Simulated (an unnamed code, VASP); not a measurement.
One calculation of Zr, two programs

```xyz
4
Lattice="3.0913 0.0000 0.0000 -1.5456 2.6771 0.0000 0.0000 0.0000 24.5575" Properties=species:S:1:pos:R:3 pbc="T T T"
Zr    1.5456    0.8924    7.0000
Zr    0.0000    1.7847    9.5032
Zr    1.5456    0.8924   12.1473
Zr    0.0000    1.7847   14.9873
```

Alike in both runs: task single point; functional PBE; dispersion D3(BJ); k mesh 12 × 12 × 1; occupations methfessel-paxton of order 1, width 0.1 eV; no spin polarisation.

```csv
,VASP,unnamed code
version,VASP 6.6.1,unnamed code
potentials or method,"VASP PAW PBE potentials, release 64 (Zr_sv)","scalar-relativistic, plane waves, PAW"
plane-wave cutoff (eV),400,420
valence electrons in the cell,48,48
```

|  | VASP | unnamed code | unnamed code less VASP |
| --- | --- | --- | --- |
| gap on the k mesh at the Fermi level (eV) | none | none | - |
| rms of the force components (eV/Å) | 0.209 | 0.209 | +0.0001 |

Atom by atom the forces differ by 0.001 eV/Å (rms over components). A gap of «none» marks a metal or a gap that the smearing closes. The unnamed code's warnings: xc potential rough in thin density.

Run times:

|  | VASP | unnamed code |
| --- | --- | --- |
| wall time | not given | 8.4 s |
| run on | 1 core | 2 threads |
| processor | Intel Xeon 8259CL | AMD EPYC 7R43 (Zen 3) |
| launch command | `mpirun -np 1 vasp_std > vasp.out` | `dft run input.yaml --threads 2 --pin off --max-ram 5120MiB --backend cpu --events-out ev --progress --plain --runs-dir out` |

Each run was timed once on a shared host, so it is rough. A run may also have computed things that aren't shown. The unnamed code was a development build.
